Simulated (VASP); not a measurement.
# HRh64 (a cell with a defect): single point with PBE

System: HRh64 (a cell with a defect).

```
Rh H
1.0
     0.00000    7.65927    7.65927
     7.65927    0.00000    7.65927
     7.65927    7.65927    0.00000
Rh H
64 1
Cartesian
  -0.0033 0.0099 0.0026
  1.9166 1.9209 -0.0019
  3.8334 3.8313 0.0044
  5.7458 5.7478 -0.0007
  1.9236 0.0105 1.9078
  3.8331 1.9239 1.9119
  5.7407 3.8313 1.9116
  7.6554 5.7424 1.9078
  3.8373 0.0105 3.8215
  5.7470 1.9209 3.8285
  7.6566 3.8323 3.8222
  9.5778 5.7492 3.8266
  5.7425 0.0099 5.7484
  7.6570 1.9248 5.7473
  9.5822 3.8323 5.7478
  11.4965 5.7424 5.7490
  -0.0010 1.9476 1.8994
  1.9183 3.8421 1.9201
  3.8242 5.7469 1.9209
  5.7193 7.6677 1.8997
  1.9219 1.9287 3.8232
  3.8250 3.8422 3.8268
  5.7376 5.7462 3.8223
  7.6145 7.7094 3.7104
  3.8457 1.9476 5.7462
  5.7268 3.8290 5.7444
  7.6264 5.6557 5.7780
  9.6941 7.7094 5.7899
  5.7441 1.9266 7.6603
  7.6600 3.8290 7.6776
  9.5821 5.7462 7.6668
  11.5046 7.6677 7.6851
  -0.0008 3.8350 3.8322
  1.9096 5.7559 3.8355
  3.8305 7.6674 3.8322
  5.7345 9.5917 3.8262
  1.9129 3.8350 5.7459
  3.8312 5.7540 5.7454
  5.7432 7.6701 5.7463
  7.6575 9.5823 5.7469
  3.8251 3.8455 7.6676
  5.7389 5.7512 7.6655
  7.6581 7.6701 7.6611
  9.5781 9.5917 7.6699
  5.7368 3.8455 9.5793
  7.6590 5.7540 9.5731
  9.5722 7.6674 9.5739
  11.4824 9.5911 9.5813
  0.0005 5.7560 5.7446
  1.9088 7.6649 5.7442
  3.8259 9.5787 5.7457
  5.7466 11.4981 5.7461
  1.9124 5.7532 7.6581
  3.8262 7.6667 7.6571
  5.7498 9.5748 7.6545
  7.6582 11.4981 7.6578
  3.8276 5.7543 9.5767
  5.7473 7.6667 9.5781
  7.6587 9.5787 9.5785
  9.5716 11.4990 9.5773
  5.7463 5.7532 11.4920
  7.6601 7.6649 11.4956
  9.5715 9.5796 11.4921
  11.4864 11.4990 11.4920
  8.2389 7.1350 5.1654
```

```json
{
 "Program": "VASP 6.6.1",
 "Task": "single point",
 "Functional": "PBE",
 "Potentials or basis": "VASP PAW PBE potentials, release 64 (Rh_pv, H)",
 "Cutoff": "520 eV",
 "k mesh": "2 × 2 × 2",
 "Occupations": "methfessel-paxton, width 0.1 eV",
 "Spin": "no spin polarisation",
 "Dipole correction": "no",
 "Further INCAR settings": "LREAL = Auto; ALGO = Normal; EDIFF = 1e-07; NBANDS = 518"
}
```

```json
{"Pressure": "1.8 GPa", "Largest force": "0.308 eV/Å", "Band gap on the k mesh": "zero (an odd number of electrons rules out a gap without spin polarisation)"}
```

Forces in eV/Å, atoms in the order of the input:
```
Rh   0.003  0.000 -0.003
Rh   0.003  0.000 -0.002
Rh   0.003 -0.001 -0.005
Rh   0.002 -0.002 -0.002
Rh   0.006  0.000 -0.006
Rh   0.006  0.001 -0.006
Rh   0.005 -0.001 -0.003
Rh   0.005 -0.001 -0.004
Rh   0.006  0.000 -0.006
Rh   0.002  0.000 -0.003
Rh   0.006  0.000 -0.004
Rh  -0.011  0.033  0.011
Rh   0.003  0.000 -0.003
Rh   0.003  0.001 -0.003
Rh   0.004  0.000 -0.006
Rh   0.004 -0.001 -0.005
Rh   0.004  0.007 -0.005
Rh   0.004 -0.002 -0.004
Rh   0.004 -0.002 -0.004
Rh  -0.002  0.001 -0.003
Rh   0.004  0.000 -0.004
Rh   0.004 -0.002 -0.004
Rh   0.003  0.000 -0.004
Rh   0.016 -0.001 -0.036
Rh   0.005  0.007 -0.004
Rh  -0.001 -0.004 -0.002
Rh  -0.013 -0.037  0.013
Rh   0.036 -0.001 -0.016
Rh   0.001 -0.003 -0.001
Rh   0.002 -0.004  0.001
Rh   0.004  0.000 -0.003
Rh   0.003  0.001  0.002
Rh   0.003 -0.003 -0.004
Rh   0.003 -0.002 -0.003
Rh   0.004 -0.001 -0.003
Rh   0.006 -0.005 -0.005
Rh   0.004 -0.003 -0.003
Rh   0.003 -0.002 -0.003
Rh   0.005 -0.002 -0.004
Rh   0.006 -0.003 -0.006
Rh  -0.001  0.000  0.002
Rh   0.001 -0.002 -0.001
Rh   0.004 -0.002 -0.005
Rh   0.005 -0.005 -0.006
Rh  -0.002  0.000  0.001
Rh   0.003 -0.002 -0.003
Rh   0.003 -0.001 -0.004
Rh   0.001  0.002 -0.001
Rh   0.002 -0.002 -0.002
Rh   0.004  0.000 -0.002
Rh   0.005  0.000 -0.005
Rh   0.002 -0.003 -0.005
Rh   0.003 -0.001 -0.005
Rh   0.004 -0.001 -0.003
Rh   0.007 -0.003 -0.007
Rh   0.005 -0.003 -0.002
Rh  -0.001  0.001  0.001
Rh   0.003 -0.001 -0.004
Rh   0.005  0.000 -0.005
Rh   0.003  0.006  0.006
Rh   0.005 -0.001 -0.003
Rh   0.002  0.000 -0.004
Rh   0.002 -0.002 -0.002
Rh  -0.006  0.006 -0.003
H   -0.216  0.041  0.216
```

Stress tensor (GPa, compression positive):
```
 1.85  0.20  0.25
 0.20  1.79 -0.20
 0.25 -0.20  1.85
```

Levels at points of the mesh, in eV from the Fermi level:
| k point | band 480 | band 481 | band 482 | band 483 | band 484 | band 485 | band 486 | band 487 | band 488 | band 489 |
| --- | --- | --- | --- | --- | --- | --- | --- | --- | --- | --- |
| (0.00, 0.00, 0.00) | -0.26 | 0.50 | 0.50 | 0.52 | 0.53 | 0.53 | 0.53 | 0.54 | 0.54 | 0.54 |
| (0.50, 0.00, 0.00) | -0.08 | -0.07 | -0.07 | -0.04 | -0.03 | -0.03 | -0.02 | -0.01 | -0.01 | 0.06 |
| (0.00, 0.50, 0.00) | -0.08 | -0.08 | -0.07 | -0.06 | -0.04 | -0.04 | -0.02 | -0.01 | 0.00 | 0.04 |
| (0.00, 0.00, 0.50) | -0.08 | -0.08 | -0.07 | -0.05 | -0.04 | -0.03 | -0.02 | -0.01 | 0.00 | 0.04 |
| (0.50, 0.50, 0.00) | 0.09 | 0.09 | 0.09 | 0.09 | 0.10 | 0.10 | 0.10 | 0.10 | 0.10 | 0.11 |
| (0.50, 0.00, 0.50) | 0.08 | 0.09 | 0.09 | 0.09 | 0.10 | 0.10 | 0.10 | 0.10 | 0.11 | 0.11 |

Wall time 57 min on 8 MPI ranks on Intel(R) Xeon(R) Platinum 8488C (Sapphire Rapids) (shared host), peak memory 0.73 GiB a rank.
